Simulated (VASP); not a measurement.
Here is a VASP 6.6.1 calculation.

File INCAR:

```
PREC = Accurate ; ENCUT = 500
EDIFF = 1E-6 ; ISMEAR = 0
SIGMA = 0.05 ; LREAL = False
LASPH = True ; NELM = 120
ALGO = Normal ; ISIF = 2
LWAVE = False ; LCHARG = False
GGA = PE ; NBANDS = 8
GGA_COMPAT = False
```

The input KPOINTS:

```
regular mesh
0
Gamma
  14 14 14
```

POSCAR

```
Al
1.0
    0.0000000000      2.0250000000      2.0250000000
    2.0250000000      0.0000000000      2.0250000000
    2.0250000000      2.0250000000      0.0000000000
Al
1
Direct
    0.0000000000      0.0000000000      0.0000000000
```

Potentials or basis: VASP PAW PBE potentials, release 64 (Al).

Run with:

```sh
$ cat potpaw_PBE.64/Al/POTCAR > POTCAR
$ mpirun -np 1 vasp_std > vasp.out
```

Estimate the pressure.

-0.8 GPa.

Estimate the band gap on the k mesh.

zero (an odd number of electrons rules out a gap without spin polarisation).

The PBE single point behind this took 5.5 s of wall time on one MPI rank of Intel Xeon 8481C. The host was shared, so the time is rough.
